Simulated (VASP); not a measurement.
# VN2 (I4/mcm) in VASP: further runs

VN2 is run at these levels: PBEsol; tasks: single point.

Everything below comes from runs of VASP 6.6.1. Logs are shortened: lines on timing, memory, paths and dates and some standing lists are left out, and cuts for length are marked.

## 1. The cell of the first run

It takes space group I4/mcm (No. 140, tetragonal). The conventional cell has a = 4.127 Å, b = 4.127 Å, c = 5.233 Å, α = 90.00°, β = 90.00°, γ = 90.00°. Within 3.0 Å of V (site symmetry 422) lie 16 N at 2.11 to 2.89 Å and 6 V at 2.62 to 2.92 Å. N (site symmetry m2m) has 1 N at 1.33 Å within 1.8 Å.

## 2. Single point, PBEsol

The input, INCAR:

```
SYSTEM = VN2
ALGO = Normal
EDIFF = 1E-6
ENCUT = 520
GGA = PS
ISIF = 2
ISMEAR = 0
LASPH = .True.
LCHARG = .False.
LREAL = .False.
LWAVE = .False.
NBANDS = 32
NELM = 60
PREC = Accurate
SIGMA = 0.15
```

The input, KPOINTS:

```
k-points
0
Gamma
  18 18 18
  0 0 0
```

The input, POSCAR:

```
VN2
1.0
   -2.0637059385      2.0637059385      2.6163534183
    2.0637059385     -2.0637059385      2.6163534183
    2.0637059385      2.0637059385     -2.6163534183
V N
2 4
Direct
    0.2500000000      0.2500000000      0.0000000000
    0.7500000000      0.7500000000      0.0000000000
    0.1142608421      0.6142608421      0.7285216842
    0.6142608421      0.8857391579      0.5000000000
    0.8857391579      0.3857391579      0.2714783158
    0.3857391579      0.1142608421      0.5000000000
```

Potentials or basis: VASP PAW PBE potentials, release 64 (V_sv, N).

Started as:

```
cat potpaw_PBE.64/V_sv/POTCAR potpaw_PBE.64/N/POTCAR > POTCAR
mpirun -np 1 vasp_std > vasp.out
```

OUTCAR:

```text
SYSTEM = VN2
   EDIFF = 1E-6
   ENCUT = 520
   GGA = PS
   ISIF = 2
   ISMEAR = 0
   LASPH = .True.
   LREAL = .False.
   NELM = 60
   PREC = Accurate

 ion  position               nearest neighbor table
   1  0.250  0.250  0.000-   5 2.11   3 2.11   6 2.11   6 2.11   4 2.11   4 2.11   3 2.11   5 2.11
                             2 2.62   2 2.62   2 2.92   2 2.92   2 2.92   2 2.92
   2  0.750  0.750  0.000-   5 2.11   3 2.11   4 2.11   4 2.11   6 2.11   6 2.11   5 2.11   3 2.11
                             1 2.62   1 2.62   1 2.92   1 2.92   1 2.92   1 2.92
   3  0.114  0.614  0.729-   5 1.33   1 2.11   2 2.11   2 2.11   1 2.11
   4  0.614  0.886  0.500-   6 1.33   2 2.11   1 2.11   2 2.11   1 2.11
   5  0.886  0.386  0.271-   3 1.33   2 2.11   1 2.11   2 2.11   1 2.11
   6  0.386  0.114  0.500-   4 1.33   1 2.11   2 2.11   1 2.11   2 2.11

  LATTYP: Found a body centered tetragonal cell.
 ALAT       =     4.1274118770
 C/A-ratio  =     1.2677937149

  Lattice vectors:

 A1 = (  -2.0637059385,   2.0637059385,   2.6163534183)
 A2 = (   2.0637059385,  -2.0637059385,   2.6163534183)
 A3 = (   2.0637059385,   2.0637059385,  -2.6163534183)

Analysis of symmetry for initial positions (statically):
=====================================================================
 Subroutine PRICEL returns:
 Original cell was already a primitive cell.

 Routine SETGRP: Setting up the symmetry group for a
 body centered tetragonal supercell.

 Subroutine GETGRP returns: Found 16 space group operations
 (whereof  8 operations were pure point group operations)
 out of a pool of 16 trial point group operations.

The static configuration has the point symmetry C_4h.
 The point group associated with its full space group is D_4h.

Analysis of symmetry for dynamics (positions and initial velocities):
=====================================================================
 Subroutine PRICEL returns:
 Original cell was already a primitive cell.

 Routine SETGRP: Setting up the symmetry group for a
 body centered tetragonal supercell.

 Subroutine GETGRP returns: Found 16 space group operations
 (whereof  8 operations were pure point group operations)
 out of a pool of 16 trial point group operations.

The dynamic configuration has the point symmetry C_4h.
 The point group associated with its full space group is D_4h.

 Subroutine INISYM returns: Found 16 space group operations
 (whereof  8 operations are pure point group operations),
 and found     1 'primitive' translations

----------------------------------------------------------------------------------------

                                     Primitive cell

  volume of cell :      44.5710

  direct lattice vectors                    reciprocal lattice vectors
    -2.063705939  2.063705939  2.616353418     0.000000000  0.242282580  0.191105680
     2.063705939 -2.063705939  2.616353418     0.242282580  0.000000000  0.191105680
     2.063705939  2.063705939 -2.616353418     0.242282580  0.242282580  0.000000000

  length of vectors
     3.919575182  3.919575182  3.919575182     0.308580994  0.308580994  0.342639311

  position of ions in fractional coordinates (direct lattice)
     0.250000000  0.250000000  0.000000000
     0.750000000  0.750000000  0.000000000
     0.114260842  0.614260842  0.728521684
     0.614260842  0.885739158  0.500000000
     0.885739158  0.385739158  0.271478316
     0.385739158  0.114260842  0.500000000

  ion indices of the primitive-cell ions
   primitive index   ion index
                 1           1
                 2           2
                 3           3
                 4           4
                 5           5
                 6           6

----------------------------------------------------------------------------------------

 KPOINTS: k-points

Automatic generation of k-mesh.
 Grid dimensions read from file:
 generate k-points for:   18   18   18

 Generating k-lattice:

  Cartesian coordinates                     Fractional coordinates (reciprocal lattice)
     0.000000000  0.013460143  0.010616982     0.055555556 -0.000000000  0.000000000
     0.013460143  0.000000000  0.010616982    -0.000000000  0.055555556  0.000000000
     0.013460143  0.013460143  0.000000000     0.000000000  0.000000000  0.055555556

  Length of vectors
     0.017143389  0.017143389  0.019035517

  Shift w.r.t. Gamma in fractional coordinates (k-lattice)
     0.000000000  0.000000000  0.000000000

 Subroutine IBZKPT returns following result:
 ===========================================

 Found    480 irreducible k-points:

 Following reciprocal coordinates:
            Coordinates               Weight
  0.000000  0.000000  0.000000      1.000000
  0.055556  0.000000 -0.000000      8.000000
  0.111111  0.000000 -0.000000      8.000000
  0.166667  0.000000 -0.000000      8.000000
  0.222222  0.000000 -0.000000      8.000000
  0.277778  0.000000  0.000000      8.000000
[... 16 lines left out ...]
 -0.277778  0.055556  0.000000     16.000000
 -0.222222  0.055556  0.000000     16.000000
 [... further k-points ...]
   k-points           NKPTS =    480   k-points in BZ     NKDIM =    480   number of bands    NBANDS=     32
   number of dos      NEDOS =    301   number of ions     NIONS =      6
   total plane-waves  NPLWV =  27000
   dimension x,y,z NGX =    30 NGY =   30 NGZ =   30
   dimension x,y,z NGXF=    60 NGYF=   60 NGZF=   60
   ions per type =               2   4
   NGX,Y,Z   is equivalent  to a cutoff of  12.72, 12.72, 12.72 a.u.
   NGXF,Y,Z  is equivalent  to a cutoff of  25.45, 25.45, 25.45 a.u.
 SYSTEM =  VN2
   PREC   = accura    normal or accurate (medium, high low for compatibility)
   ISTART =      0    job   : 0-new  1-cont  2-samecut
   ICHARG =      2    charge: 1-file 2-atom 10-const
   ISPIN  =      1    spin polarized calculation?
   LNONCOLLINEAR =      F non collinear calculations
   LSORBIT =      F    spin-orbit coupling
   LASPH  =      T    aspherical Exc in radial PAW
   ENCUT  =  520.0 eV  38.22 Ry    6.18 a.u.   7.29  7.29  7.29*2*pi/ulx,y,z
   NELM   =     60;   NELMIN=  2; NELMDL= -5     # of ELM steps
   EDIFF  = 0.1E-05   stopping-criterion for ELM
   LREAL  =      F    real-space projection
   EDIFFG = 0.1E-04   stopping-criterion for IOM
   NSW    =      0    number of steps for IOM
   IBRION =     -1    ionic relax: 0-MD 1-quasi-New 2-CG
   NFREE  =      0    steps in history (QN), initial steepest desc. (CG)
   ISIF   =      2    stress and relaxation
   ISYM   =      2    0-nonsym 1-usesym 2-fastsym
   POTIM  = 0.5000    time-step for ionic-motion
   TEBEG  =    0.0;   TEEND  =   0.0 temperature during run
   PSTRESS=    0.0 pullay stress
   NELECT =      46.0000    total number of electrons
   NUPDOWN=      -1.0000    fix difference up-down
   EMIN   =  10.00;   EMAX   =-10.00  energy-range for DOS
   EFERMI =   0.00;   METHOD = LEGACY
   ISMEAR =     0;   SIGMA  =   0.15  broadening in eV -4-tet -1-fermi 0-gaus
   EFERMI_NEDOS =   21; number of points for ismear=-14 and -15
   IALGO  =     38    algorithm
   IMIX   =      4    mixing-type and parameters
     AMIX     =   0.40;   BMIX     =  1.00
     AMIX_MAG =   1.60;   BMIX_MAG =  1.00
  volume/ion in A,a.u.               =       7.43        50.13
  Fermi-wavevector in a.u.,A,eV,Ry     =   1.654411  3.126384 37.240181  2.737076
  Thomas-Fermi vector in A             =   2.742683
   LORBIT       =      0    0 simple, 1 ext, 2 COOP (PROOUT), +10 PAW based schemes
   GGA     = PS    functional components
   LHFCALC =     F    Hartree Fock is set to
   AEXX    =    0.0000 exact exchange contribution
   IVDW    =     0    specifies the selected vdW correction
   LEPSILON=     F    determine dielectric tensor
   LRPA    =     F    only Hartree local field effects (RPA)
 non-spin polarized calculation
 Gauss-broadening in eV      SIGMA  =   0.15
  energy-cutoff  :      520.00
  volume of cell :       44.57
 maximum number of plane-waves:      1218
 NGX is ok and might be reduce to    30

 number of electron      46.0000008 magnetization

 Free energy of the ion-electron system (eV)
  ---------------------------------------------------
  ext. energy  EPLUGINS =         0.00000000
  ---------------------------------------------------
  free energy    TOTEN  =       -56.59520391 eV

  energy without entropy =      -56.56829751  energy(sigma->0) =      -56.58175071

 E-fermi :  11.9935     XC(G=0): -14.0658

 val. band max:       11.9891537198   @ k =  -0.3889   0.3889   0.3333
 cond. band min:      11.9994504214   @ k =  -0.2222   0.2778   0.1111
 fundamental gap:      0.0102967016
 Fermi energy:        11.9935317508

 k-point     1 :       0.0000    0.0000    0.0000
  band No.  band energies     occupation
      1     -53.3020      2.00000
      2     -53.1705      2.00000
      3     -27.4662      2.00000
      4     -27.3148      2.00000
      5     -27.3148      2.00000
      6     -27.1966      2.00000
[... 24 lines left out ...]
     31      14.5403      0.00000
     32      16.6281      0.00000

 k-point     2 :       0.0556    0.0000   -0.0000
  band No.  band energies     occupation
      1     -53.3010      2.00000
      2     -53.1715      2.00000
      3     -27.4625      2.00000
      4     -27.3144      2.00000
      5     -27.3142      2.00000
      6     -27.1982      2.00000
[... 24 lines left out ...]
     31      14.5957      0.00000
     32      16.5750      0.00000
[... 733 lines left out ...]
     31      15.1421      0.00000
     32      15.5674      0.00000

 k-point    24 :      -0.2222    0.0556    0.0000
  band No.  band energies     occupation
      1     -53.2901      2.00000
      2     -53.1816      2.00000
      3     -27.4389      2.00000
      4     -27.3139      2.00000
      5     -27.2852      2.00000
      6     -27.2402      2.00000
[... 24 lines left out ...]
     31      15.0247      0.00000
     32      15.9053      0.00000

 [... further k-points ...]

------------------------ aborting loop because EDIFF is reached ----------------------------------------

  FORCE on cell =-STRESS in cart. coord.  units (eV):
  Direction    XX          YY          ZZ          XY          YZ          ZX
  --------------------------------------------------------------------------------------
  -------------------------------------------------------------------------------------
  Total        5.9415189      5.9415189     -6.9850594      0.0000000     -0.0000000      0.0000000
  in kB      213.5777652    213.5777652   -251.0895631      0.0000000     -0.0000000      0.0000000
  external PRESSURE =      58.6886558 kB  Pullay stress =       0.0000000 kB

 VOLUME and BASIS-vectors are now :
 -----------------------------------------------------------------------------
  energy-cutoff  :      520.00
  volume of cell :       44.57
      direct lattice vectors                 reciprocal lattice vectors
    -2.063705939  2.063705939  2.616353418     0.000000000  0.242282580  0.191105680
     2.063705939 -2.063705939  2.616353418     0.242282580  0.000000000  0.191105680
     2.063705939  2.063705939 -2.616353418     0.242282580  0.242282580  0.000000000

 POSITION                                       TOTAL-FORCE (eV/Angst)
 -----------------------------------------------------------------------------------
      0.00000      0.00000      1.30818         0.000000      0.000000     -0.000000
      0.00000      0.00000      3.92453         0.000000     -0.000000     -0.000000
      2.53531      0.47160      0.00000         0.449918      0.449918     -0.000000
      1.59210      0.47160      2.61635        -0.449918      0.449918      0.000000
     -0.47160      1.59210      2.61635        -0.449918     -0.449918      0.000000
      0.47160      1.59210      0.00000         0.449918     -0.449918     -0.000000
 -----------------------------------------------------------------------------------
    total drift:                                0.000000     -0.000000      0.000000

  FREE ENERGIE OF THE ION-ELECTRON SYSTEM (eV)
  ---------------------------------------------------
  free  energy   TOTEN  =       -56.5952039106 eV

  energy  without entropy=      -56.5682975143  energy(sigma->0) =      -56.58175071
```

Run time: 12 min. Hardware: 1 thread of Intel Xeon 8259CL, shared host; peak memory 0.59 GiB.

Results:

| Quantity | Value |
| --- | --- |
| Free energy | -56.5952 eV |
| Pressure | 5.9 GPa |
| Largest force | 0.636 eV/Å |
| Band gap on the k mesh | zero (bands 23 and 24 overlap by 0.66 eV) |

Forces on the atoms (eV/Å):
```
V    0.000  0.000  0.000
V    0.000  0.000  0.000
N    0.450  0.450  0.000
N   -0.450  0.450  0.000
N   -0.450 -0.450  0.000
N    0.450 -0.450  0.000
```

Stress tensor (GPa, compression positive):
```
 21.36   0.00   0.00
  0.00  21.36   0.00
  0.00   0.00 -25.11
```

Caveat: the stress differs along the axes, from -25 to 21 GPa; the PAW data sets were made with another functional, which shifts forces and pressure a little; the run has no spin polarisation.

(Continued in part 2 of 2.)
